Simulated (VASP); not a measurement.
Set up this calculation in VASP 6.6.1, as the native input.

* Task: relaxation of cell and atoms
* Functional: PBE
* Potentials or basis: VASP PAW PBE potentials, release 64 (In_d, Ga_d, Se)
* Cutoff: 500 eV
* k mesh: 4 × 4 × 2
* Occupations: gaussian, width 0.15 eV
* Spin: no spin polarisation
* Dipole correction: no
* Further INCAR settings: ALGO = Normal; EDIFF = 1e-07; IBRION = 2; EDIFFG = -0.08; NSW = 36; ISIF = 3

The structure of InGaSe lies in POSCAR:

```
InGaSe
1.0
    3.6827970700      0.0000000000      0.0000000000
   -1.8413985400      3.1893958200      0.0000000000
    0.0000000000      0.0000000000      7.4587448700
In Ga Se
1 1 1
Direct
    0.3333333300      0.6666666700      0.0451604300
    0.0000000000      0.0000000000      0.2173304600
    0.0000000000      0.0000000000      0.8402759000
```

The cell was generated, and may not be a known phase.

One way to write it, as run:

INCAR

```
SYSTEM = InGaSe
PREC = Accurate ; ENCUT = 500
EDIFF = 1E-7 ; ISMEAR = 0
SIGMA = 0.15 ; LREAL = .False.
LASPH = .True. ; NELM = 120
ALGO = Normal ; ISIF = 3
LWAVE = .False. ; LCHARG = .False.
GGA = PE ; IBRION = 2
NSW = 36 ; EDIFFG = -0.08
GGA_COMPAT = .False. ; NELMIN = 4
```

KPOINTS

```
Automatic mesh
0
Gamma
  4 4 2
  0 0 0
```

Potentials or basis: VASP PAW PBE potentials, release 64 (In_d, Ga_d, Se).

Run with:

```console
$ cat potpaw_PBE.64/In_d/POTCAR potpaw_PBE.64/Ga_d/POTCAR potpaw_PBE.64/Se/POTCAR > POTCAR
$ mpirun -np 1 vasp_std > vasp.out
```

It gave:

The relaxed volume is 40.01 Å³/atom and the relaxed cell is a = 4.245 Å, b = 4.245 Å, c = 7.690 Å, α = 90.00°, β = 90.00°, γ = 120.00°. The space group after relaxing (to 0.1 Å) is P3m1 (No. 156), the energy gained by relaxing is 538.6 meV/atom and the ionic steps are 10. The pressure after relaxing is 0.0 GPa. The largest force after relaxing is 0.052 eV/Å and the band gap on the k mesh is 0.70 eV (least direct gap 1.42 eV).

Caveat: the k points lie up to 0.43 Å⁻¹ apart in the final cell; the volume moved by over 15 % at a fixed basis, so the end points are rough; spin-orbit coupling is left out, which moves the levels of the heavy elements; the relaxation stopped at a loose force limit of 0.08 eV/Å, so its end isn't a converged minimum.

Run time: 2.3 min on 1 thread of Intel Xeon 8481C, on a shared host, peak memory 0.21 GiB.
